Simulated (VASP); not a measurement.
# Au (Fm-3m) in VASP: single point with PBE

Aim: the single point of Au with PBE.

Program: VASP 6.6.1. These are calculated values, not measurements. Logs are shortened: lines on timing, memory, paths and dates and some standing lists are left out, and cuts for length are marked.

## (1) The cell of the first run

It takes space group Fm-3m (No. 225, cubic). Conventional cell: a = 4.070 Å, b = 4.070 Å, c = 4.070 Å, α = 90.00°, β = 90.00°, γ = 90.00°. Au (site symmetry m-3m) has 12 Au at 2.88 Å within 3.8 Å.

## (2) Single point, PBE

File INCAR:

```
SYSTEM = Au
PREC = Accurate ; ENCUT = 500
EDIFF = 1E-6 ; ISMEAR = 0
SIGMA = 0.05 ; LREAL = .FALSE.
LASPH = .TRUE. ; NELM = 120
ALGO = Normal ; ISIF = 2
LWAVE = .FALSE. ; LCHARG = .TRUE.
GGA = PE ; LELF = .TRUE.
LVHAR = .TRUE. ; NBANDS = 12
GGA_COMPAT = .FALSE.
```

File KPOINTS:

```
regular mesh
0
G
  18 18 18
  0 0 0
```

File POSCAR:

```
Au
1.0
    0.0000000000      2.0350000000      2.0350000000
    2.0350000000      0.0000000000      2.0350000000
    2.0350000000      2.0350000000      0.0000000000
Au
1
Direct
    0.0000000000      0.0000000000      0.0000000000
```

Potentials or basis: VASP PAW PBE potentials, release 64 (Au).

On the command line:

```sh
$ cat potpaw_PBE.64/Au/POTCAR > POTCAR
$ mpirun -np 1 vasp_std > vasp.out
```

OUTCAR:

```text
SYSTEM = Au
   PREC = Accurate
   ENCUT = 500
   EDIFF = 1E-6
   ISMEAR = 0
   LREAL = .FALSE.
   LASPH = .TRUE.
   NELM = 120
   ISIF = 2
   GGA = PE

 ion  position               nearest neighbor table
   1  0.000  0.000  0.000-

  LATTYP: Found a face centered cubic cell.
 ALAT       =     4.0700000000

  Lattice vectors:

 A1 = (   0.0000000000,   2.0350000000,   2.0350000000)
 A2 = (   2.0350000000,   0.0000000000,   2.0350000000)
 A3 = (   2.0350000000,   2.0350000000,   0.0000000000)

Analysis of symmetry for initial positions (statically):
=====================================================================
 Subroutine PRICEL returns:
 Original cell was already a primitive cell.

 Routine SETGRP: Setting up the symmetry group for a
 face centered cubic supercell.

 Subroutine GETGRP returns: Found 48 space group operations
 (whereof 48 operations were pure point group operations)
 out of a pool of 48 trial point group operations.

The static configuration has the point symmetry O_h .

Analysis of symmetry for dynamics (positions and initial velocities):
=====================================================================
 Subroutine PRICEL returns:
 Original cell was already a primitive cell.

 Routine SETGRP: Setting up the symmetry group for a
 face centered cubic supercell.

 Subroutine GETGRP returns: Found 48 space group operations
 (whereof 48 operations were pure point group operations)
 out of a pool of 48 trial point group operations.

The dynamic configuration has the point symmetry O_h .

 Subroutine INISYM returns: Found 48 space group operations
 (whereof 48 operations are pure point group operations),
 and found     1 'primitive' translations

----------------------------------------------------------------------------------------

                                     Primitive cell

  volume of cell :      16.8548

  direct lattice vectors                    reciprocal lattice vectors
     0.000000000  2.035000000  2.035000000    -0.245700246  0.245700246  0.245700246
     2.035000000  0.000000000  2.035000000     0.245700246 -0.245700246  0.245700246
     2.035000000  2.035000000  0.000000000     0.245700246  0.245700246 -0.245700246

  length of vectors
     2.877924599  2.877924599  2.877924599     0.425565309  0.425565309  0.425565309

  position of ions in fractional coordinates (direct lattice)
     0.000000000  0.000000000  0.000000000

  ion indices of the primitive-cell ions
   primitive index   ion index
                 1           1

----------------------------------------------------------------------------------------

 KPOINTS: regular mesh

Automatic generation of k-mesh.
 Grid dimensions read from file:
 generate k-points for:   18   18   18

 Generating k-lattice:

  Cartesian coordinates                     Fractional coordinates (reciprocal lattice)
    -0.013650014  0.013650014  0.013650014     0.055555556  0.000000000  0.000000000
     0.013650014 -0.013650014  0.013650014     0.000000000  0.055555556  0.000000000
     0.013650014  0.013650014 -0.013650014     0.000000000  0.000000000  0.055555556

  Length of vectors
     0.023642517  0.023642517  0.023642517

  Shift w.r.t. Gamma in fractional coordinates (k-lattice)
     0.000000000  0.000000000  0.000000000

 Subroutine IBZKPT returns following result:
 ===========================================

 Found    195 irreducible k-points:

 Following reciprocal coordinates:
            Coordinates               Weight
  0.000000  0.000000  0.000000      1.000000
  0.055556  0.000000  0.000000      8.000000
  0.111111  0.000000  0.000000      8.000000
  0.166667  0.000000  0.000000      8.000000
  0.222222  0.000000  0.000000      8.000000
  0.277778  0.000000  0.000000      8.000000
[... 16 lines left out ...]
 -0.277778  0.055556  0.000000     24.000000
 -0.222222  0.055556  0.000000     24.000000
 [... further k-points ...]
   k-points           NKPTS =    195   k-points in BZ     NKDIM =    195   number of bands    NBANDS=     12
   number of dos      NEDOS =    301   number of ions     NIONS =      1
   total plane-waves  NPLWV =  13824
   dimension x,y,z NGX =    24 NGY =   24 NGZ =   24
   dimension x,y,z NGXF=    48 NGYF=   48 NGZF=   48
   ions per type =               1
   NGX,Y,Z   is equivalent  to a cutoff of  13.86, 13.86, 13.86 a.u.
   NGXF,Y,Z  is equivalent  to a cutoff of  27.73, 27.73, 27.73 a.u.
 SYSTEM =  Au
   PREC   = accura    normal or accurate (medium, high low for compatibility)
   ISTART =      0    job   : 0-new  1-cont  2-samecut
   ICHARG =      2    charge: 1-file 2-atom 10-const
   ISPIN  =      1    spin polarized calculation?
   LNONCOLLINEAR =      F non collinear calculations
   LSORBIT =      F    spin-orbit coupling
   LASPH  =      T    aspherical Exc in radial PAW
   ENCUT  =  500.0 eV  36.75 Ry    6.06 a.u.   5.25  5.25  5.25*2*pi/ulx,y,z
   NELM   =    120;   NELMIN=  2; NELMDL= -5     # of ELM steps
   EDIFF  = 0.1E-05   stopping-criterion for ELM
   LREAL  =      F    real-space projection
   EDIFFG = 0.1E-04   stopping-criterion for IOM
   NSW    =      0    number of steps for IOM
   IBRION =     -1    ionic relax: 0-MD 1-quasi-New 2-CG
   NFREE  =      0    steps in history (QN), initial steepest desc. (CG)
   ISIF   =      2    stress and relaxation
   ISYM   =      2    0-nonsym 1-usesym 2-fastsym
   POTIM  = 0.5000    time-step for ionic-motion
   TEBEG  =    0.0;   TEEND  =   0.0 temperature during run
   PSTRESS=    0.0 pullay stress
   NELECT =      11.0000    total number of electrons
   NUPDOWN=      -1.0000    fix difference up-down
   EMIN   =  10.00;   EMAX   =-10.00  energy-range for DOS
   EFERMI =   0.00;   METHOD = LEGACY
   ISMEAR =     0;   SIGMA  =   0.05  broadening in eV -4-tet -1-fermi 0-gaus
   EFERMI_NEDOS =   21; number of points for ismear=-14 and -15
   IALGO  =     38    algorithm
   IMIX   =      4    mixing-type and parameters
     AMIX     =   0.40;   BMIX     =  1.00
     AMIX_MAG =   1.60;   BMIX_MAG =  1.00
  volume/ion in A,a.u.               =      16.85       113.74
  Fermi-wavevector in a.u.,A,eV,Ry     =   1.420032  2.683470 27.436005  2.016489
  Thomas-Fermi vector in A             =   2.540990
   LORBIT       =      0    0 simple, 1 ext, 2 COOP (PROOUT), +10 PAW based schemes
   GGA     = PE    functional components
   LHFCALC =     F    Hartree Fock is set to
   AEXX    =    0.0000 exact exchange contribution
   IVDW    =     0    specifies the selected vdW correction
   LEPSILON=     F    determine dielectric tensor
   LRPA    =     F    only Hartree local field effects (RPA)
 non-spin polarized calculation
 Gauss-broadening in eV      SIGMA  =   0.05
  energy-cutoff  :      500.00
  volume of cell :       16.85
 maximum number of plane-waves:       444
 NGX is ok and might be reduce to    24

 number of electron      10.9999999 magnetization

 Free energy of the ion-electron system (eV)
  ---------------------------------------------------
  ext. energy  EPLUGINS =         0.00000000
  ---------------------------------------------------
  free energy    TOTEN  =        -3.18742860 eV

  energy without entropy =       -3.18694523  energy(sigma->0) =       -3.18718691

 E-fermi :   9.6446     XC(G=0): -12.7828

 val. band max:        9.6435755736   @ k =   0.5000   0.1667   0.0556
 cond. band min:       9.6502960625   @ k =   0.5000   0.2778   0.1111
 fundamental gap:      0.0067204889
 Fermi energy:         9.6445732755

 k-point     1 :       0.0000    0.0000    0.0000
  band No.  band energies     occupation
      1      -0.3134      2.00000
      2       4.9098      2.00000
      3       4.9098      2.00000
      4       4.9098      2.00000
      5       6.4544      2.00000
      6       6.4544      2.00000
      7      24.1660      0.00000
      8      28.2305      0.00000
      9      28.2305      0.00000
     10      28.2305      0.00000
     11      33.1692      0.00000
     12      37.9347      0.00000

 k-point     2 :       0.0556    0.0000    0.0000
  band No.  band energies     occupation
      1      -0.2043      2.00000
      2       4.8732      2.00000
      3       4.9478      2.00000
      4       4.9478      2.00000
      5       6.4367      2.00000
      6       6.4367      2.00000
      7      24.2984      0.00000
      8      27.5183      0.00000
      9      28.3634      0.00000
     10      28.3634      0.00000
     11      33.7933      0.00000
     12      36.5634      0.00000

 k-point     3 :       0.1111    0.0000    0.0000
  band No.  band energies     occupation
      1       0.1142      2.00000
      2       4.7806      2.00000
      3       5.0473      2.00000
      4       5.0473      2.00000
      5       6.4007      2.00000
      6       6.4007      2.00000
      7      24.6061      0.00000
      8      26.0408      0.00000
      9      28.7402      0.00000
     10      28.7402      0.00000
     11      33.6010      0.00000
     12      35.9201      0.00000
[... 286 lines left out ...]
 k-point    23 :      -0.2778    0.0556    0.0000
  band No.  band energies     occupation
      1       1.9934      2.00000
      2       4.9500      2.00000
      3       5.1704      2.00000
      4       5.1820      2.00000
      5       6.6449      2.00000
      6       7.1871      2.00000
      7      19.1311      0.00000
      8      24.8961      0.00000
      9      27.7179      0.00000
     10      30.3638      0.00000
     11      31.3274      0.00000
     12      32.8457      0.00000

 k-point    24 :      -0.2222    0.0556    0.0000
  band No.  band energies     occupation
      1       1.4985      2.00000
      2       4.6369      2.00000
      3       5.2192      2.00000
      4       5.2578      2.00000
      5       6.3566      2.00000
      6       6.8485      2.00000
      7      21.3233      0.00000
      8      25.2921      0.00000
      9      28.3216      0.00000
     10      30.5483      0.00000
     11      31.2147      0.00000
     12      32.6303      0.00000

 [... further k-points ...]

------------------------ aborting loop because EDIFF is reached ----------------------------------------

  FORCE on cell =-STRESS in cart. coord.  units (eV):
  Direction    XX          YY          ZZ          XY          YZ          ZX
  --------------------------------------------------------------------------------------
  -------------------------------------------------------------------------------------
  Total        1.1183358      1.1183358      1.1183358     -0.0000000     -0.0000000      0.0000000
  in kB      106.3064421    106.3064421    106.3064421     -0.0000000     -0.0000000      0.0000000
  external PRESSURE =     106.3064421 kB  Pullay stress =       0.0000000 kB

 VOLUME and BASIS-vectors are now :
 -----------------------------------------------------------------------------
  energy-cutoff  :      500.00
  volume of cell :       16.85
      direct lattice vectors                 reciprocal lattice vectors
     0.000000000  2.035000000  2.035000000    -0.245700246  0.245700246  0.245700246
     2.035000000  0.000000000  2.035000000     0.245700246 -0.245700246  0.245700246
     2.035000000  2.035000000  0.000000000     0.245700246  0.245700246 -0.245700246

 POSITION                                       TOTAL-FORCE (eV/Angst)
 -----------------------------------------------------------------------------------
      0.00000      0.00000      0.00000        -0.000000      0.000000      0.000000
 -----------------------------------------------------------------------------------
    total drift:                               -0.000000      0.000000      0.000000

  FREE ENERGIE OF THE ION-ELECTRON SYSTEM (eV)
  ---------------------------------------------------
  free  energy   TOTEN  =        -3.1874285998 eV

  energy  without entropy=       -3.1869452252  energy(sigma->0) =       -3.18718691
```

It took 22 s on 1 thread of Intel Xeon 8481C, shared host; peak memory 0.17 GiB.

What came out:

- Free energy: -3.1874 eV
- Pressure: 10.6 GPa
- Band gap on the k mesh: zero (an odd number of electrons rules out a gap without spin polarisation)

Caveat: the cell stands under pressure; spin-orbit coupling is left out, which moves the levels of the heavy elements.
